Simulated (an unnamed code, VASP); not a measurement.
MgSnO4: VASP beside the unnamed code

INCAR

```
SYSTEM = MgSnO4
PREC = Accurate
ENCUT = 600
EDIFF = 1E-7
ISMEAR = 0
SIGMA = 0.1
LREAL = .FALSE.
LASPH = .TRUE.
NELM = 100
ALGO = Normal
ISIF = 3
LWAVE = .FALSE.
LCHARG = .FALSE.
GGA = PE
IBRION = 2
NSW = 90
EDIFFG = -0.04
```

File KPOINTS:

```
regular mesh
0
G
  4 4 4
  0 0 0
```

The input POSCAR:

```
MgSnO4
1.0
    0.0000000000      3.5034811700      3.5034811700
    3.5034811700      0.0000000000      3.5034811700
    3.5034811700      3.5034811700      0.0000000000
Mg Sn O
1 1 4
Direct
    0.0000000000      0.0000000000      0.0000000000
    0.7500000000      0.7500000000      0.7500000000
    0.8759250000      0.3746916700      0.3746916700
    0.3746916700      0.3746916700      0.3746916700
    0.3746916700      0.8759250000      0.3746916700
    0.3746916700      0.3746916700      0.8759250000
```

Input for the unnamed code:

```yaml
crystal:
  lattice:
    - [0.0, 3.50348117, 3.50348117]
    - [3.50348117, 0.0, 3.50348117]
    - [3.50348117, 3.50348117, 0.0]
  atoms:
    - { symbol: Mg, position: [0.0, 0.0, 0.0] }
    - { symbol: Sn, position: [0.75, 0.75, 0.75] }
    - { symbol: O, position: [0.875925, 0.37469167, 0.37469167] }
    - { symbol: O, position: [0.37469167, 0.37469167, 0.37469167] }
    - { symbol: O, position: [0.37469167, 0.875925, 0.37469167] }
    - { symbol: O, position: [0.37469167, 0.37469167, 0.875925] }
basis:
  ecutwfc: 420
kpoints:
  mp_grid: { grid: [4, 4, 4] }
hamiltonian:
  xc: pbe
scf:
  occupations: { method: gaussian, width: 0.1 }
  lower_state_search: "off"
output:
  forces: true
  stress: true
  eigenvalues: true
relax:
  adjacent_minimum: "off"
  f_tol: 0.04
  max_steps: 70
  cell: { stress_tol: 0.4 }
```

Change from the starting cell: species swapped into the ZrNbCo4 type (F-43m, No. 216).

Alike in both runs: task relaxation of cell and atoms; functional PBE; k mesh 4 × 4 × 4; occupations gaussian, width 0.1 eV; no spin polarisation.

|  | VASP | unnamed code |
| --- | --- | --- |
| version | VASP 6.6.1 | unnamed code |
| potentials or method | VASP PAW PBE potentials, release 64 (Mg, Sn_d, O), cutoff 600 eV | scalar-relativistic, plane waves, PAW |
| valence electrons in the cell | 40 | 48 |

The unnamed code gave:

- gap on the k mesh at the Fermi level, each at its own relaxed structure (eV): none
- relaxed volume (Å³/atom): 11.60
- relaxed length of the cell vector where the two differ most in proportion (Å): 4.617

Question: What did VASP give for the same quantities?

Answer: gap on the k mesh at the Fermi level, each at its own relaxed structure (eV): none; relaxed volume (Å³/atom): 11.51; relaxed length of the cell vector where the two differ most in proportion (Å): 4.605.

A gap of «none» marks a metal or a gap that the smearing closes. VASP's potentials hold 40 valence electrons a cell and the unnamed code's 48, so a difference there can come from the potentials and not from the codes.

The k mesh is coarse, so the values compare programs but aren't converged. Noted on VASP's run: the volume moved by over 15 %.

Time and hardware:

|  | VASP | unnamed code |
| --- | --- | --- |
| wall time | not given | 48 s |
| run on | 1 core | 1 thread |
| processor | Intel Xeon Platinum 8488C (Sapphire Rapids) | Intel Xeon at 2.5 GHz (Skylake/Cascade Lake) |
| launch command | `mpirun -np 1 vasp_std > vasp.out` | `dft run input.yaml --threads 1 --pin off --max-ram 2560MiB --backend cpu --events-out ev --progress --plain --runs-dir out` |

Each time is that of a single run on a host shared with other jobs, which can slow it. The unnamed code's time covers its whole relaxation, of 7 steps. The unnamed code was a development build.
